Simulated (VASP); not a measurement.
# PtSe2: single point with PBEsol+D3(BJ)

PtSe2:

```
CELL_PARAMETERS angstrom
3.67466 0.00000 0.00000
-1.83733 3.18235 0.00000
0.00000 0.00000 4.79286
ATOMIC_POSITIONS crystal
Pt 0.00000 0.00000 0.00000
Se 0.33333 0.66667 0.29375
Se 0.66667 0.33333 0.70625
```

This cell differs from its parent crystal: atoms shifted along a free coordinate, c/a of the conventional cell at fixed volume 1.3043.

```yaml
Program: VASP 6.6.1
Task: single point
Functional: PBEsol
Dispersion: D3(BJ)
Potentials_or_basis: VASP PAW PBE potentials, release 64 (Pt, Se)
Cutoff: 500 eV
k_mesh: 12 × 12 × 8
Occupations: gaussian, width 0.15 eV
Spin: no spin polarisation
Dipole_correction: no
Further_INCAR_settings: ALGO = Normal; EDIFF = 1e-06; NBANDS = 18
```

```yaml
Pressure: -3.7 GPa
Largest_force: 1.213 eV/Å
Band_gap_on_the_k_mesh: zero (bands 11 and 12 overlap by 0.65 eV)
Dispersion_energy_per_atom: -0.464 eV
```

Forces in eV/Å, atoms in the order of the input:
```
Pt   0.000  0.000  0.000
Se   0.000  0.000 -1.213
Se   0.000  0.000  1.213
```

Stress tensor (GPa, compression positive):
```
-2.18  0.00  0.00
 0.00 -2.18  0.00
 0.00  0.00 -6.85
```

Levels at points of the mesh, in eV from the Fermi level:
```csv
k point,band 8,band 9,band 10,band 11,band 12,band 13,band 14,band 15
"(0.00, 0.00, 0.00)",-2.69,-0.68,-0.68,0.52,0.52,0.73,3.71,4.26
"(0.50, 0.00, 0.00)",-3.36,-3.25,-2.92,-2.59,0.31,2.75,5.77,6.09
"(0.00, 0.00, 0.50)",-3.18,-1.91,-1.91,-1.80,2.42,2.42,5.13,6.94
"(0.50, 0.00, 0.50)",-2.94,-2.65,-1.87,-1.08,0.01,1.77,4.78,5.11
```

Run time: 2.4 min on 1 thread of Intel(R) Xeon(R) Processor (Emerald Rapids), with other jobs on the host, peak memory 0.28 GiB.

Caveat: the cell stands under tension; the PAW data sets were made with another functional, which shifts forces and pressure a little; spin-orbit coupling is left out, which moves the levels of the heavy elements.
